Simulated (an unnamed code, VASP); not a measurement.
**One calculation of SiGe3, two programs**

```
Si Ge
1.0
     3.72420    0.00000    0.00000
     0.00000    3.72420    0.00000
     0.00000    0.00000    5.26682
Si Ge
1 3
Direct
  0.50000 0.50000 0.00000
  0.50000 0.00000 0.75000
  0.00000 0.50000 0.25000
  0.00000 0.00000 0.50000
```

Alike in both runs: task relaxation of cell and atoms; functional PBE; k mesh 6 × 6 × 4; occupations gaussian, width 0.1 eV; no spin polarisation.

|  | VASP | unnamed code |
| --- | --- | --- |
| version | VASP 6.6.1 | unnamed code |
| potentials or method | VASP PAW PBE potentials, release 64 (Si, Ge_d), cutoff 600 eV | scalar-relativistic, plane waves, PAW |
| valence electrons in the cell | 46 | 46 |

The unnamed code gave:

| Item | Value |
| --- | --- |
| gap on the k mesh at the Fermi level, each at its own relaxed structure (eV) | 0.17 |
| relaxed volume (Å³/atom) | 22.85 |
| relaxed length of the cell vector where the two differ most in proportion (Å) | 4.016 |

**Question.** Which values does VASP return?

**Answer.** gap on the k mesh at the Fermi level, each at its own relaxed structure (eV): 0.17; relaxed volume (Å³/atom): 22.89; relaxed length of the cell vector where the two differ most in proportion (Å): 4.021.

Noted on VASP's run: the volume moved by over 15 %.

Run times:

- unnamed code: 89 s of wall time on 1 thread of an Intel Xeon at 2.5 GHz (Skylake/Cascade Lake), started by `dft run input.yaml --threads 1 --pin off --max-ram 2560MiB --backend cpu --events-out ev --progress --plain --runs-dir out`.

Each time is that of a single run on a shared host, so it is rough. The unnamed code's time covers its whole relaxation, of 7 steps. The unnamed code was a development build. These times show the scale of the cost.
